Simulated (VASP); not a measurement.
# WF3 (P6_3/mmc) in VASP: single point with PBE

Aim: the single point of WF3 with PBE.

All numbers are computed with VASP 6.6.1; they aren't measurements. Logs are shortened: lines on timing, memory, paths and dates and some standing lists are left out, and cuts for length are marked.

**1. The cell of the first run**

It takes space group P6_3/mmc (No. 194, hexagonal). Conventional cell: a = 3.702 Å, b = 3.702 Å, c = 9.282 Å, α = 90.00°, β = 90.00°, γ = 120.00°. W (site symmetry -6m2) has 6 F at 2.14 Å within 2.8 Å. F (site symmetry -3m) has 8 F at 2.32 to 3.15 Å and 6 W at 3.15 Å within 3.2 Å. F (site symmetry -6m2) has 3 W at 2.14 Å and 3 F at 2.14 Å within 2.8 Å. F (site symmetry -6m2) has 3 W at 2.14 Å and 5 F at 2.14 to 2.32 Å within 2.8 Å.

The cell was generated, and may not be a known phase.

**2. Single point, PBE**

Input file INCAR:

```
PREC = Accurate ; ENCUT = 600
EDIFF = 1E-6 ; ISMEAR = 0
SIGMA = 0.2 ; LREAL = False
LASPH = True ; NELM = 120
ALGO = Normal ; ISIF = 2
LWAVE = False ; LCHARG = False
GGA = PE ; NBANDS = 45
GGA_COMPAT = False
```

Input file KPOINTS:

```
regular mesh
0
Gamma
  4 4 3
```

Input file POSCAR:

```
WF3
1.0
    3.7022424792     -0.0000000023      0.0000000000
   -1.8511212376      3.2062360391      0.0000000000
    0.0000000000      0.0000000000      9.2822231609
W F
2 6
Direct
    0.3333333333      0.6666666667      0.7500000000
    0.6666666667      0.3333333333      0.2500000000
    0.0000000000      0.0000000000      0.0000000000
    0.0000000000      0.0000000000      0.5000000000
    0.3333333333      0.6666666667      0.2500000000
    0.6666666667      0.3333333333      0.7500000000
    0.0000000000      0.0000000000      0.2500000000
    0.0000000000      0.0000000000      0.7500000000
```

Potentials or basis: VASP PAW PBE potentials, release 64 (W_sv, F).

On the command line:

```console
> cat potpaw_PBE.64/W_sv/POTCAR potpaw_PBE.64/F/POTCAR > POTCAR
> mpirun -np 1 vasp_std > vasp.out
```

OUTCAR:

```text
PREC = Accurate
   ENCUT = 600
   EDIFF = 1E-6
   ISMEAR = 0
   LREAL = False
   LASPH = True
   NELM = 120
   ISIF = 2
   GGA = PE

 ion  position               nearest neighbor table
   1  0.333  0.667  0.750-   6 2.14   8 2.14   6 2.14   8 2.14   8 2.14   6 2.14
   2  0.667  0.333  0.250-   5 2.14   7 2.14   5 2.14   7 2.14   7 2.14   5 2.14
   3  0.000  0.000  0.000-
   4  0.000  0.000  0.500-
   5  0.333  0.667  0.250-   2 2.14   2 2.14   2 2.14
   6  0.667  0.333  0.750-   1 2.14   1 2.14   1 2.14
   7  0.000  0.000  0.250-   2 2.14   2 2.14   2 2.14
   8  0.000  0.000  0.750-   1 2.14   1 2.14   1 2.14

  LATTYP: Found a hexagonal cell.
 ALAT       =     3.7022424792
 C/A-ratio  =     2.5071894164

  Lattice vectors:

 A1 = (   3.7022424792,  -0.0000000023,   0.0000000000)
 A2 = (  -1.8511212376,   3.2062360391,   0.0000000000)
 A3 = (   0.0000000000,   0.0000000000,   9.2822231609)

Analysis of symmetry for initial positions (statically):
=====================================================================
 Subroutine PRICEL returns:
 Original cell was already a primitive cell.

 Routine SETGRP: Setting up the symmetry group for a
 hexagonal supercell.

 Subroutine GETGRP returns: Found 24 space group operations
 (whereof 12 operations were pure point group operations)
 out of a pool of 24 trial point group operations.

The static configuration has the point symmetry D_3d.
 The point group associated with its full space group is D_6h.

Analysis of symmetry for dynamics (positions and initial velocities):
=====================================================================
 Subroutine PRICEL returns:
 Original cell was already a primitive cell.

 Routine SETGRP: Setting up the symmetry group for a
 hexagonal supercell.

 Subroutine GETGRP returns: Found 24 space group operations
 (whereof 12 operations were pure point group operations)
 out of a pool of 24 trial point group operations.

The dynamic configuration has the point symmetry D_3d.
 The point group associated with its full space group is D_6h.

 Subroutine INISYM returns: Found 24 space group operations
 (whereof 12 operations are pure point group operations),
[... 90 lines left out ...]
   NELM   =    120;   NELMIN=  2; NELMDL= -5     # of ELM steps
   EDIFF  = 0.1E-05   stopping-criterion for ELM
   LREAL  =      F    real-space projection
   EDIFFG = 0.1E-04   stopping-criterion for IOM
   NSW    =      0    number of steps for IOM
   IBRION =     -1    ionic relax: 0-MD 1-quasi-New 2-CG
   NFREE  =      0    steps in history (QN), initial steepest desc. (CG)
   ISIF   =      2    stress and relaxation
   ISYM   =      2    0-nonsym 1-usesym 2-fastsym
   POTIM  = 0.5000    time-step for ionic-motion
   TEBEG  =    0.0;   TEEND  =   0.0 temperature during run
   PSTRESS=    0.0 pullay stress
   NELECT =      70.0000    total number of electrons
   NUPDOWN=      -1.0000    fix difference up-down
   EMIN   =  10.00;   EMAX   =-10.00  energy-range for DOS
   EFERMI =   0.00;   METHOD = LEGACY
   ISMEAR =     0;   SIGMA  =   0.20  broadening in eV -4-tet -1-fermi 0-gaus
   EFERMI_NEDOS =   21; number of points for ismear=-14 and -15
   IALGO  =     38    algorithm
   IMIX   =      4    mixing-type and parameters
     AMIX     =   0.40;   BMIX     =  1.00
     AMIX_MAG =   1.60;   BMIX_MAG =  1.00
  volume/ion in A,a.u.               =      13.77        92.94
  Fermi-wavevector in a.u.,A,eV,Ry     =   1.407354  2.659514 26.948320  1.980646
  Thomas-Fermi vector in A             =   2.529622
   LORBIT       =      0    0 simple, 1 ext, 2 COOP (PROOUT), +10 PAW based schemes
   GGA     = PE    functional components
   LHFCALC =     F    Hartree Fock is set to
   AEXX    =    0.0000 exact exchange contribution
   IVDW    =     0    specifies the selected vdW correction
   LEPSILON=     F    determine dielectric tensor
   LRPA    =     F    only Hartree local field effects (RPA)
 non-spin polarized calculation
 Gauss-broadening in eV      SIGMA  =   0.20
  energy-cutoff  :      600.00
  volume of cell :      110.18
 maximum number of plane-waves:      3697
 NGX is ok and might be reduce to    30

 number of electron      70.0000068 magnetization

 Free energy of the ion-electron system (eV)
  ---------------------------------------------------
  ext. energy  EPLUGINS =         0.00000000
  ---------------------------------------------------
  free energy    TOTEN  =       -41.60889070 eV

  energy without entropy =      -41.39470073  energy(sigma->0) =      -41.50179572

 E-fermi :   3.5761     XC(G=0): -10.0435

 val. band max:        3.5534617632   @ k =   0.2500  -0.0000   0.3333
 cond. band min:       3.5919659963   @ k =   0.5000  -0.0000   0.3333
 fundamental gap:      0.0385042331
 Fermi energy:         3.5761026153

 k-point     1 :       0.0000    0.0000    0.0000
  band No.  band energies     occupation
      1     -72.3596      2.00000
      2     -72.3596      2.00000
      3     -36.8048      2.00000
      4     -36.8048      2.00000
      5     -36.8048      2.00000
      6     -36.8048      2.00000
[... 373 lines left out ...]
     44       9.5649      0.00000
     45      10.1897      0.00000

------------------------ aborting loop because EDIFF is reached ----------------------------------------

  FORCE on cell =-STRESS in cart. coord.  units (eV):
  Direction    XX          YY          ZZ          XY          YZ          ZX
  --------------------------------------------------------------------------------------
  -------------------------------------------------------------------------------------
  Total        0.6241666      0.6241666      0.0107900      0.0000000      0.0000000      0.0000000
  in kB        9.0760894      9.0760894      0.1568994      0.0000000      0.0000000      0.0000000
  external PRESSURE =       6.1030260 kB  Pullay stress =       0.0000000 kB

 VOLUME and BASIS-vectors are now :
 -----------------------------------------------------------------------------
  energy-cutoff  :      600.00
  volume of cell :      110.18
      direct lattice vectors                 reciprocal lattice vectors
     3.702242479 -0.000000002  0.000000000     0.270106565  0.155946098  0.000000000
    -1.851121238  3.206236039  0.000000000     0.000000000  0.311892196  0.000000000
     0.000000000  0.000000000  9.282223161     0.000000000  0.000000000  0.107732812

 POSITION                                       TOTAL-FORCE (eV/Angst)
 -----------------------------------------------------------------------------------
      0.00000      2.13749      6.96167         0.000000     -0.000000      0.000000
      1.85112      1.06875      2.32056        -0.000000      0.000000      0.000000
      0.00000      0.00000      0.00000         0.000000     -0.000000      0.000000
      0.00000      0.00000      4.64111         0.000000     -0.000000      0.000000
      0.00000      2.13749      2.32056        -0.000000      0.000000      0.000000
      1.85112      1.06875      6.96167         0.000000     -0.000000      0.000000
      0.00000      0.00000      2.32056        -0.000000      0.000000      0.000000
      0.00000      0.00000      6.96167         0.000000     -0.000000      0.000000
 -----------------------------------------------------------------------------------
    total drift:                                0.000000     -0.000000      0.000000

  FREE ENERGIE OF THE ION-ELECTRON SYSTEM (eV)
  ---------------------------------------------------
  free  energy   TOTEN  =       -41.6088907029 eV

  energy  without entropy=      -41.3947007295  energy(sigma->0) =      -41.50179572
```

OSZICAR:

```text
N       E                     dE             d eps       ncg     rms          rms(c)
DAV:   1     0.815796093704E+03    0.81580E+03   -0.44422E+04   744   0.181E+03
DAV:   2     0.125969827757E+02   -0.80320E+03   -0.77755E+03   819   0.504E+02
DAV:   3    -0.508597222974E+02   -0.63457E+02   -0.62456E+02   809   0.144E+02
DAV:   4    -0.520456414397E+02   -0.11859E+01   -0.11763E+01   815   0.206E+01
DAV:   5    -0.520669228663E+02   -0.21281E-01   -0.21249E-01   807   0.253E+00    0.260E+01
DAV:   6    -0.421094012669E+02    0.99575E+01   -0.44549E+01   773   0.344E+01    0.117E+01
DAV:   7    -0.417941442927E+02    0.31526E+00   -0.40704E+00   758   0.103E+01    0.747E+00
DAV:   8    -0.417907935104E+02    0.33508E-02   -0.19034E+00   871   0.525E+00    0.420E+00
DAV:   9    -0.416110893020E+02    0.17970E+00   -0.60728E-01   805   0.328E+00    0.673E-01
DAV:  10    -0.416093663831E+02    0.17229E-02   -0.61346E-02   830   0.107E+00    0.456E-01
DAV:  11    -0.416085838348E+02    0.78255E-03   -0.82720E-03   779   0.323E-01    0.139E-01
DAV:  12    -0.416089243075E+02   -0.34047E-03   -0.12793E-03   740   0.157E-01    0.708E-02
DAV:  13    -0.416088877994E+02    0.36508E-04   -0.16697E-04   770   0.680E-02    0.268E-02
DAV:  14    -0.416088919288E+02   -0.41293E-05   -0.32552E-05   822   0.261E-02    0.117E-02
DAV:  15    -0.416088905055E+02    0.14233E-05   -0.71199E-06   627   0.102E-02    0.263E-03
DAV:  16    -0.416088907029E+02   -0.19744E-06   -0.39404E-07   410   0.448E-03
   1 F= -.41608891E+02 E0= -.41501796E+02  d E =-.214190E+00
```

It took 77 s on 1 thread of Intel Xeon 8481C, shared host; peak memory 0.26 GiB.

Results:

- Free energy: -41.6089 eV
- Pressure: 0.6 GPa
- Band gap on the k mesh: zero (bands 35 and 36 overlap by 0.48 eV)

Levels at points of the mesh, in eV from the Fermi level:
```csv
k point,band 32,band 33,band 34,band 35,band 36,band 37,band 38,band 39
"(0.00, 0.00, 0.00)",-1.90,-0.92,-0.38,-0.38,-0.20,-0.20,0.36,2.80
"(0.50, 0.00, 0.00)",-1.84,-0.64,-0.27,-0.17,0.03,0.11,0.45,0.53
```

Caveat: the k points lie up to 0.49 Å⁻¹ apart; spin-orbit coupling is left out, which moves the levels of the heavy elements.

The gap in the log of VASP goes by the Fermi energy; the results here count the filled bands.